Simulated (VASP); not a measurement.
Write the native input for VASP 6.6.1 that does the following.

| Property | Result |
| --- | --- |
| Task | electric field gradients |
| Functional | PBEsol |
| Potentials or basis | VASP PAW PBE potentials, release 64 (Ba_sv, Ti_sv, O) |
| Cutoff | 520 eV |
| k mesh | 7 × 7 × 7 |
| Occupations | fermi-dirac, width 0.08 eV |
| Spin | no spin polarisation |
| Dipole correction | no |
| Further INCAR settings | ALGO = Normal; EDIFF = 1e-08; NBANDS = 28 |

The structure of BaTiO3 lies in POSCAR:

```
BaTiO3
1.0
    3.9998000000      0.0399980000      0.0399980000
    0.0399980000      3.9998000000      0.0399980000
    0.0401800000      0.0401800000      4.0180000000
Ba Ti O
1 1 3
Direct
    0.0000000000      0.0000000000      0.0000000000
    0.5000000000      0.5000000000      0.4820000000
    0.5000000000      0.5000000000      0.0160000000
    0.5000000000      0.0000000000      0.5150000000
    0.0000000000      0.5000000000      0.5150000000
```

This cell differs from its parent crystal: equal xy, yz and zx shear strains of +2 %.

These files were run (other wordings do the same):

INCAR

```
SYSTEM = BaTiO3
PREC = Accurate
ENCUT = 520
EDIFF = 1E-8
ISMEAR = -1
SIGMA = 0.08
LREAL = .FALSE.
LASPH = .TRUE.
NELM = 60
ALGO = Normal
ISIF = 2
LWAVE = .FALSE.
LCHARG = .FALSE.
GGA = PS
LEFG = .TRUE.
NBANDS = 28
```

KPOINTS

```
Automatic mesh
0
G
  7 7 7
  0 0 0
```

Potentials or basis: VASP PAW PBE potentials, release 64 (Ba_sv, Ti_sv, O).

The run is started by

```sh
$ cat potpaw_PBE.64/Ba_sv/POTCAR potpaw_PBE.64/Ti_sv/POTCAR potpaw_PBE.64/O/POTCAR > POTCAR
$ mpirun -np 1 vasp_std > vasp.out
```

Results of the run:

- Pressure: -1.7 GPa
- Largest force: 0.368 eV/Å
- Band gap on the k mesh: 1.79 eV (least direct gap 1.97 eV)
- Largest electric field gradient by atom: Ba +27.6; Ti -7.5; O +14.8, +25.8 (each value once) V/Å²

Caveat: the cell differs from its parent crystal (equal xy, yz and zx shear strains of +2 %); without QUAD_EFG the Cq values of the log hold for a quadrupole moment of 1 mb, not for the nuclei; the PAW data sets were made with another functional, which shifts forces and pressure a little; spin-orbit coupling is left out, which moves the levels of the heavy elements.

Wall time 94 s on 1 thread of Intel(R) Xeon(R) 6975P-C (Granite Rapids) (shared host), peak memory 0.3 GiB.
